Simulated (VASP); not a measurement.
# BN (P6_3/mmc) in VASP: notebook

The runs below take BN through single point, with r2SCAN.

All numbers are computed with VASP 6.6.1; they aren't measurements. Logs are shortened: lines on timing, memory, paths and dates and some standing lists are left out, and cuts for length are marked.

## Step 1: The cell of the first run

It takes space group P6_3/mmc (No. 194, hexagonal). Conventional cell: a = 2.451 Å, b = 2.451 Å, c = 6.889 Å, α = 90.00°, β = 90.00°, γ = 120.00°. B (site symmetry -6m2) has 3 N at 1.42 Å within 1.9 Å. N (site symmetry -6m2) has 3 B at 1.42 Å within 1.9 Å.

## Step 2: Single point, r2SCAN (biaxial strain in the a-b plane: -2.0 %, then relaxed in part)

POSCAR reads:

```
BN
1.0
    2.4509079424      0.0000000000      0.0000000000
   -1.2254539712      2.1225485404      0.0000000000
    0.0000000000      0.0000000000      6.8894837840
B N
2 2
Direct
    0.3333333333      0.6666666667      0.2500000000
    0.6666666667      0.3333333333      0.7500000000
    0.3333333333      0.6666666667      0.7500000000
    0.6666666667      0.3333333333      0.2500000000
```

INCAR.step1 reads:

```
SYSTEM = BN
PREC = Accurate ; ENCUT = 520
ISMEAR = 0 ; SIGMA = 0.02
LREAL = .False. ; LASPH = .True.
NELM = 60 ; NBANDS = 16
GGA = PE ; ALGO = Normal
EDIFF = 1E-4 ; LWAVE = .True.
LCHARG = .False.
```

INCAR.step2 reads:

```
SYSTEM = BN
PREC = Accurate ; ENCUT = 520
EDIFF = 1E-7 ; ISMEAR = 0
SIGMA = 0.02 ; LREAL = .False.
LASPH = .True. ; NELM = 60
ALGO = Normal ; ISIF = 2
LWAVE = .False. ; LCHARG = .False.
METAGGA = R2SCAN ; LMIXTAU = .True.
NBANDS = 16 ; ISTART = 1
```

KPOINTS reads:

```
regular mesh
0
Gamma
  12 12 4
  0 0 0
```

Potentials or basis: VASP PAW PBE potentials, release 64 (B, N).

The run is started by

```sh
> cat potpaw_PBE.64/B/POTCAR potpaw_PBE.64/N/POTCAR > POTCAR
> cp INCAR.step1 INCAR
> mpirun -np 1 vasp_std > vasp.out
> cp INCAR.step2 INCAR
> mpirun -np 1 vasp_std > vasp.out
```

OUTCAR:

```text
SYSTEM = BN
   PREC = Accurate
   ENCUT = 520
   EDIFF = 1E-7
   ISMEAR = 0
   LREAL = .False.
   LASPH = .True.
   NELM = 60
   ISIF = 2
   METAGGA = R2SCAN
   ISTART = 1

 ion  position               nearest neighbor table
   1  0.333  0.667  0.250-   4 1.42   4 1.42   4 1.42
   2  0.667  0.333  0.750-   3 1.42   3 1.42   3 1.42
   3  0.333  0.667  0.750-   2 1.42   2 1.42   2 1.42
   4  0.667  0.333  0.250-   1 1.42   1 1.42   1 1.42

  LATTYP: Found a hexagonal cell.
 ALAT       =     2.4509079424
 C/A-ratio  =     2.8109924754

  Lattice vectors:

 A1 = (   2.4509079424,   0.0000000000,   0.0000000000)
 A2 = (  -1.2254539712,   2.1225485404,   0.0000000000)
 A3 = (   0.0000000000,   0.0000000000,   6.8894837840)

Analysis of symmetry for initial positions (statically):
=====================================================================
 Subroutine PRICEL returns:
 Original cell was already a primitive cell.

 Routine SETGRP: Setting up the symmetry group for a
 hexagonal supercell.

 Subroutine GETGRP returns: Found 24 space group operations
 (whereof 12 operations were pure point group operations)
 out of a pool of 24 trial point group operations.

The static configuration has the point symmetry D_3d.
 The point group associated with its full space group is D_6h.

Analysis of symmetry for dynamics (positions and initial velocities):
=====================================================================
 Subroutine PRICEL returns:
 Original cell was already a primitive cell.

 Routine SETGRP: Setting up the symmetry group for a
 hexagonal supercell.

 Subroutine GETGRP returns: Found 24 space group operations
 (whereof 12 operations were pure point group operations)
 out of a pool of 24 trial point group operations.

The dynamic configuration has the point symmetry D_3d.
 The point group associated with its full space group is D_6h.

 Subroutine INISYM returns: Found 24 space group operations
 (whereof 12 operations are pure point group operations),
 and found     1 'primitive' translations

----------------------------------------------------------------------------------------

                                     Primitive cell

  volume of cell :      35.8403

  direct lattice vectors                    reciprocal lattice vectors
     2.450907942  0.000000000  0.000000000     0.408012061  0.235565873  0.000000000
    -1.225453971  2.122548540  0.000000000     0.000000000  0.471131746  0.000000000
     0.000000000  0.000000000  6.889483784     0.000000000  0.000000000  0.145148756

  length of vectors
     2.450907942  2.450907942  6.889483784     0.471131746  0.471131746  0.145148756

  position of ions in fractional coordinates (direct lattice)
     0.333333333  0.666666667  0.250000000
     0.666666667  0.333333333  0.750000000
     0.333333333  0.666666667  0.750000000
     0.666666667  0.333333333  0.250000000

  ion indices of the primitive-cell ions
   primitive index   ion index
                 1           1
                 2           2
                 3           3
                 4           4

----------------------------------------------------------------------------------------

 KPOINTS: regular mesh

Automatic generation of k-mesh.
 Grid dimensions read from file:
 generate k-points for:   12   12    4

 Generating k-lattice:

  Cartesian coordinates                     Fractional coordinates (reciprocal lattice)
     0.034001005  0.019630489  0.000000000     0.083333333  0.000000000  0.000000000
     0.000000000  0.039260979  0.000000000     0.000000000  0.083333333  0.000000000
     0.000000000  0.000000000  0.036287189     0.000000000  0.000000000  0.250000000

  Length of vectors
     0.039260979  0.039260979  0.036287189

  Shift w.r.t. Gamma in fractional coordinates (k-lattice)
     0.000000000  0.000000000  0.000000000

 Subroutine IBZKPT returns following result:
 ===========================================

 Found     57 irreducible k-points:

 Following reciprocal coordinates:
            Coordinates               Weight
  0.000000  0.000000  0.000000      1.000000
  0.083333  0.000000  0.000000      6.000000
  0.166667  0.000000  0.000000      6.000000
  0.250000 -0.000000  0.000000      6.000000
  0.333333 -0.000000  0.000000      6.000000
  0.416667 -0.000000  0.000000      6.000000
[... 16 lines left out ...]
  0.250000 -0.000000  0.250000     12.000000
  0.333333 -0.000000  0.250000     12.000000
 [... further k-points ...]
   k-points           NKPTS =     57   k-points in BZ     NKDIM =     57   number of bands    NBANDS=     16
   number of dos      NEDOS =    301   number of ions     NIONS =      4
   total plane-waves  NPLWV =  17496
   dimension x,y,z NGX =    18 NGY =   18 NGZ =   54
   dimension x,y,z NGXF=    36 NGYF=   36 NGZF=  108
   ions per type =               2   2
   NGX,Y,Z   is equivalent  to a cutoff of  12.21, 12.21, 13.03 a.u.
   NGXF,Y,Z  is equivalent  to a cutoff of  24.42, 24.42, 26.06 a.u.
 SYSTEM =  BN
   PREC   = accura    normal or accurate (medium, high low for compatibility)
   ISTART =      1    job   : 0-new  1-cont  2-samecut
   ICHARG =      0    charge: 1-file 2-atom 10-const
   ISPIN  =      1    spin polarized calculation?
   LNONCOLLINEAR =      F non collinear calculations
   LSORBIT =      F    spin-orbit coupling
   LASPH  =      T    aspherical Exc in radial PAW
   ENCUT  =  520.0 eV  38.22 Ry    6.18 a.u.   4.56  4.56 12.81*2*pi/ulx,y,z
   NELM   =     60;   NELMIN=  2; NELMDL=  0     # of ELM steps
   EDIFF  = 0.1E-06   stopping-criterion for ELM
   LREAL  =      F    real-space projection
   EDIFFG = 0.1E-05   stopping-criterion for IOM
   NSW    =      0    number of steps for IOM
   IBRION =     -1    ionic relax: 0-MD 1-quasi-New 2-CG
   NFREE  =      0    steps in history (QN), initial steepest desc. (CG)
   ISIF   =      2    stress and relaxation
   ISYM   =      2    0-nonsym 1-usesym 2-fastsym
   POTIM  = 0.5000    time-step for ionic-motion
   TEBEG  =    0.0;   TEEND  =   0.0 temperature during run
   PSTRESS=    0.0 pullay stress
   NELECT =      16.0000    total number of electrons
   NUPDOWN=      -1.0000    fix difference up-down
   EMIN   =  10.00;   EMAX   =-10.00  energy-range for DOS
   EFERMI =   0.00;   METHOD = LEGACY
   ISMEAR =     0;   SIGMA  =   0.02  broadening in eV -4-tet -1-fermi 0-gaus
   EFERMI_NEDOS =   21; number of points for ismear=-14 and -15
   IALGO  =     38    algorithm
   IMIX   =      4    mixing-type and parameters
     AMIX     =   0.40;   BMIX     =  1.00
     AMIX_MAG =   1.60;   BMIX_MAG =  1.00
  volume/ion in A,a.u.               =       8.96        60.47
  Fermi-wavevector in a.u.,A,eV,Ry     =   1.251193  2.364412 21.299710  1.565485
  Thomas-Fermi vector in A             =   2.385152
   LORBIT       =      0    0 simple, 1 ext, 2 COOP (PROOUT), +10 PAW based schemes
   METAGGA = R2SCAN    functional components
   LHFCALC =     F    Hartree Fock is set to
   AEXX    =    0.0000 exact exchange contribution
   IVDW    =     0    specifies the selected vdW correction
   LEPSILON=     F    determine dielectric tensor
   LRPA    =     F    only Hartree local field effects (RPA)
 non-spin polarized calculation
 Gauss-broadening in eV      SIGMA  =   0.02
  energy-cutoff  :      520.00
  volume of cell :       35.84
 maximum number of plane-waves:       991
   NGX =  9   NGY =  9   NGZ = 25

 number of electron      16.0000003 magnetization

 Free energy of the ion-electron system (eV)
  ---------------------------------------------------
  ext. energy  EPLUGINS =         0.00000000
  ---------------------------------------------------
  free energy    TOTEN  =       -38.48251386 eV

  energy without entropy =      -38.48251386  energy(sigma->0) =      -38.48251386

 E-fermi :   2.1037     XC(G=0): -10.6284

 val. band max:        1.9933160803   @ k =   0.3333   0.3333   0.5000
 cond. band min:       7.0299258803   @ k =   0.5000  -0.0000   0.0000
 fundamental gap:      5.0366098000
 Fermi energy:         2.1036902905

 k-point     1 :       0.0000    0.0000    0.0000
  band No.  band energies     occupation
      1     -17.1686      2.00000
      2     -16.9559      2.00000
      3      -4.5635      2.00000
      4      -2.7783      2.00000
      5       0.7142      2.00000
      6       0.7142      2.00000
[... 8 lines left out ...]
     15      15.8363      0.00000
     16      17.0532      0.00000

 k-point     2 :       0.0833    0.0000    0.0000
  band No.  band energies     occupation
      1     -17.0208      2.00000
      2     -16.8115      2.00000
      3      -4.3599      2.00000
      4      -2.5906      2.00000
      5       0.1117      2.00000
      6       0.1304      2.00000
[... 8 lines left out ...]
     15      16.2817      0.00000
     16      16.4707      0.00000

 k-point     3 :       0.1667    0.0000    0.0000
  band No.  band energies     occupation
      1     -16.5854      2.00000
      2     -16.3866      2.00000
      3      -3.7567      2.00000
      4      -2.0385      2.00000
      5      -1.4222      2.00000
      6      -1.4001      2.00000
[... 8 lines left out ...]
     15      17.4148      0.00000
     16      17.4192      0.00000

 k-point     4 :       0.2500   -0.0000    0.0000
  band No.  band energies     occupation
      1     -15.8914      2.00000
      2     -15.7111      2.00000
      3      -3.3775      2.00000
      4      -3.3399      2.00000
      5      -2.7821      2.00000
      6      -1.1621      2.00000
[... 8 lines left out ...]
     15      18.7296      0.00000
     16      19.8916      0.00000
[... 324 lines left out ...]
 k-point    22 :       0.1667    0.0000    0.2500
  band No.  band energies     occupation
      1     -16.5573      2.00000
      2     -16.4169      2.00000
      3      -3.5446      2.00000
      4      -2.3469      2.00000
      5      -1.4150      2.00000
      6      -1.3939      2.00000
[... 8 lines left out ...]
     15      17.3438      0.00000
     16      17.4060      0.00000

 k-point    23 :       0.2500   -0.0000    0.2500
  band No.  band energies     occupation
      1     -15.8658      2.00000
      2     -15.7383      2.00000
      3      -3.3810      2.00000
      4      -3.3501      2.00000
      5      -2.5670      2.00000
      6      -1.4353      2.00000
[... 8 lines left out ...]
     15      19.9043      0.00000
     16      19.9708      0.00000

 k-point    24 :       0.3333   -0.0000    0.2500
  band No.  band energies     occupation
      1     -14.9903      2.00000
      2     -14.8836      2.00000
      3      -5.3238      2.00000
      4      -5.2859      2.00000
      5      -1.7788      2.00000
      6      -1.7500      2.00000
[... 8 lines left out ...]
     15      20.2881      0.00000
     16      22.2315      0.00000

 [... further k-points ...]

------------------------ aborting loop because EDIFF is reached ----------------------------------------

  FORCE on cell =-STRESS in cart. coord.  units (eV):
  Direction    XX          YY          ZZ          XY          YZ          ZX
  --------------------------------------------------------------------------------------
  -------------------------------------------------------------------------------------
  Total        5.4480743      5.4480743     -0.0700284     -0.0000000      0.0000000      0.0000000
  in kB      243.5467242    243.5467242     -3.1304989     -0.0000000      0.0000000      0.0000000
  external PRESSURE =     161.3209831 kB  Pullay stress =       0.0000000 kB

 VOLUME and BASIS-vectors are now :
 -----------------------------------------------------------------------------
  energy-cutoff  :      520.00
  volume of cell :       35.84
      direct lattice vectors                 reciprocal lattice vectors
     2.450907942  0.000000000  0.000000000     0.408012061  0.235565873  0.000000000
    -1.225453971  2.122548540  0.000000000     0.000000000  0.471131746  0.000000000
     0.000000000  0.000000000  6.889483784     0.000000000  0.000000000  0.145148756

 POSITION                                       TOTAL-FORCE (eV/Angst)
 -----------------------------------------------------------------------------------
     -0.00000      1.41503      1.72237        -0.000000     -0.000000      0.000000
      1.22545      0.70752      5.16711         0.000000      0.000000      0.000000
     -0.00000      1.41503      5.16711         0.000000      0.000000      0.000000
      1.22545      0.70752      1.72237         0.000000      0.000000      0.000000
 -----------------------------------------------------------------------------------
    total drift:                                0.000000     -0.000000      0.000000

  FREE ENERGIE OF THE ION-ELECTRON SYSTEM (eV)
  ---------------------------------------------------
  free  energy   TOTEN  =       -38.4825138621 eV

  energy  without entropy=      -38.4825138621  energy(sigma->0) =      -38.48251386
```

Wall time 61 s (1 thread of Intel Xeon 6975P-C (Granite Rapids), shared host); peak memory 0.16 GiB.

What came out:

```
Free energy            : -38.4825 eV
Pressure               : 16.1 GPa
Band gap on the k mesh : 5.04 eV (least direct gap 5.54 eV)
```

Caveat: the cell differs from its parent crystal (biaxial strain in the a-b plane: -2.0 %, then relaxed in part); the stress differs along the axes, from -0 to 24 GPa; the PAW data sets were made with another functional, which shifts forces and pressure a little. A k mesh can miss the band edges.

## Step 3: Single point, r2SCAN (biaxial strain in the a-b plane: -2.0 %)

Changes to POSCAR since step 2:

```diff
@@ -4,3 +4,3 @@
    -1.2254539712      2.1225485404      0.0000000000
-    0.0000000000      0.0000000000      6.8894837840
+    0.0000000000      0.0000000000      6.9567538508
 B N
```

INCAR.step1 reads:

```
SYSTEM = BN
  ALGO = Normal
  EDIFF = 1E-4
  ENCUT = 520
  GGA = PE
  ISMEAR = 0
  LASPH = .TRUE.
  LCHARG = .FALSE.
  LREAL = .FALSE.
  LWAVE = .TRUE.
  NBANDS = 16
  NELM = 100
  PREC = Accurate
  SIGMA = 0.02
```

INCAR.step2 reads:

```
SYSTEM = BN
  ALGO = Normal
  EDIFF = 1E-7
  ENCUT = 520
  ISIF = 2
  ISMEAR = 0
  ISTART = 1
  LASPH = .TRUE.
  LCHARG = .FALSE.
  LMIXTAU = .TRUE.
  LREAL = .FALSE.
  LWAVE = .FALSE.
  METAGGA = R2SCAN
  NBANDS = 16
  NELM = 100
  PREC = Accurate
  SIGMA = 0.02
```

KPOINTS reads:

```
k-points
0
G
  12 12 4
  0 0 0
```

Potentials or basis: VASP PAW PBE potentials, release 64 (B, N).

The run is started by

```sh
> cat potpaw_PBE.64/B/POTCAR potpaw_PBE.64/N/POTCAR > POTCAR
> cp INCAR.step1 INCAR
> mpirun -np 1 vasp_std > vasp.out
> cp INCAR.step2 INCAR
> mpirun -np 1 vasp_std > vasp.out
```

OUTCAR:

```text
SYSTEM = BN
   EDIFF = 1E-7
   ENCUT = 520
   ISIF = 2
   ISMEAR = 0
   ISTART = 1
   LASPH = .TRUE.
   LREAL = .FALSE.
   METAGGA = R2SCAN
   NELM = 100
   PREC = Accurate

 ion  position               nearest neighbor table
   1  0.333  0.667  0.250-   4 1.42   4 1.42   4 1.42
   2  0.667  0.333  0.750-   3 1.42   3 1.42   3 1.42
   3  0.333  0.667  0.750-   2 1.42   2 1.42   2 1.42
   4  0.667  0.333  0.250-   1 1.42   1 1.42   1 1.42

  LATTYP: Found a hexagonal cell.
[... 657 lines left out ...]
  Direction    XX          YY          ZZ          XY          YZ          ZX
  --------------------------------------------------------------------------------------
  -------------------------------------------------------------------------------------
  Total        5.4478126      5.4478126     -0.1129722      0.0000000     -0.0000000      0.0000000
  in kB      241.1801015    241.1801015     -5.0013907      0.0000000     -0.0000000      0.0000000
  external PRESSURE =     159.1196041 kB  Pullay stress =       0.0000000 kB

 VOLUME and BASIS-vectors are now :
 -----------------------------------------------------------------------------
  energy-cutoff  :      520.00
  volume of cell :       36.19
      direct lattice vectors                 reciprocal lattice vectors
     2.450907942  0.000000000  0.000000000     0.408012061  0.235565873  0.000000000
    -1.225453971  2.122548540  0.000000000     0.000000000  0.471131746  0.000000000
     0.000000000  0.000000000  6.956753851     0.000000000  0.000000000  0.143745204

 POSITION                                       TOTAL-FORCE (eV/Angst)
 -----------------------------------------------------------------------------------
     -0.00000      1.41503      1.73919         0.000000     -0.000000      0.000000
      1.22545      0.70752      5.21757        -0.000000      0.000000      0.000000
     -0.00000      1.41503      5.21757         0.000000     -0.000000      0.000000
      1.22545      0.70752      1.73919         0.000000      0.000000      0.000000
 -----------------------------------------------------------------------------------
    total drift:                               -0.000000      0.000000      0.000000

  FREE ENERGIE OF THE ION-ELECTRON SYSTEM (eV)
  ---------------------------------------------------
  free  energy   TOTEN  =       -38.4823353083 eV

  energy  without entropy=      -38.4823353083  energy(sigma->0) =      -38.48233531
```

OUTCAR.step1:

```text
SYSTEM = BN
   EDIFF = 1E-4
   ENCUT = 520
   GGA = PE
   ISMEAR = 0
   LASPH = .TRUE.
   LREAL = .FALSE.
   NELM = 100
[... 685 lines left out ...]
      1.22545      0.70752      5.21757         0.000000      0.000000      0.000000
     -0.00000      1.41503      5.21757        -0.000000     -0.000000      0.000000
      1.22545      0.70752      1.73919        -0.000000      0.000000      0.000000
 -----------------------------------------------------------------------------------
    total drift:                               -0.000000      0.000000      0.000000

  FREE ENERGIE OF THE ION-ELECTRON SYSTEM (eV)
  ---------------------------------------------------
  free  energy   TOTEN  =       -35.0237083288 eV

  energy  without entropy=      -35.0237083288  energy(sigma->0) =      -35.02370833
```

OSZICAR.step1:

```text
N       E                     dE             d eps       ncg     rms          rms(c)
DAV:   1     0.510320268300E+02    0.51032E+02   -0.81053E+03  1832   0.928E+02
DAV:   2    -0.357843393003E+02   -0.86816E+02   -0.78810E+02  2488   0.224E+02
DAV:   3    -0.391053025740E+02   -0.33210E+01   -0.33042E+01  2368   0.435E+01
DAV:   4    -0.391272733013E+02   -0.21971E-01   -0.21967E-01  2296   0.393E+00
DAV:   5    -0.391274874954E+02   -0.21419E-03   -0.21419E-03  2352   0.364E-01    0.119E+01
DAV:   6    -0.354944415506E+02    0.36330E+01   -0.55461E+00  2328   0.181E+01    0.542E+00
DAV:   7    -0.351152307600E+02    0.37921E+00   -0.70417E-01  2360   0.601E+00    0.330E+00
DAV:   8    -0.350265112329E+02    0.88720E-01   -0.26253E-01  2368   0.348E+00    0.483E-01
DAV:   9    -0.350224173977E+02    0.40938E-02   -0.16869E-02  2040   0.104E+00    0.212E-01
DAV:  10    -0.350235665880E+02   -0.11492E-02   -0.13974E-03  2064   0.289E-01    0.360E-02
DAV:  11    -0.350236895151E+02   -0.12293E-03   -0.10986E-04  1896   0.848E-02    0.262E-02
DAV:  12    -0.350237083288E+02   -0.18814E-04   -0.29465E-05  1536   0.428E-02
   1 F= -.35023708E+02 E0= -.35023708E+02  d E =-.175299E-41
```

Wall time 61 s (1 thread of Intel Xeon 6975P-C (Granite Rapids), shared host); peak memory 0.16 GiB.

Results:

- Free energy: -38.4823 eV
- Pressure: 15.9 GPa
- Band gap on the k mesh: 5.05 eV (least direct gap 5.54 eV)

Caveat: the cell differs from its parent crystal (biaxial strain in the a-b plane: -2.0 %); the stress differs along the axes, from -1 to 24 GPa; the PAW data sets were made with another functional, which shifts forces and pressure a little. A k mesh can miss the band edges.

(Part 1 of 2 ends here.)
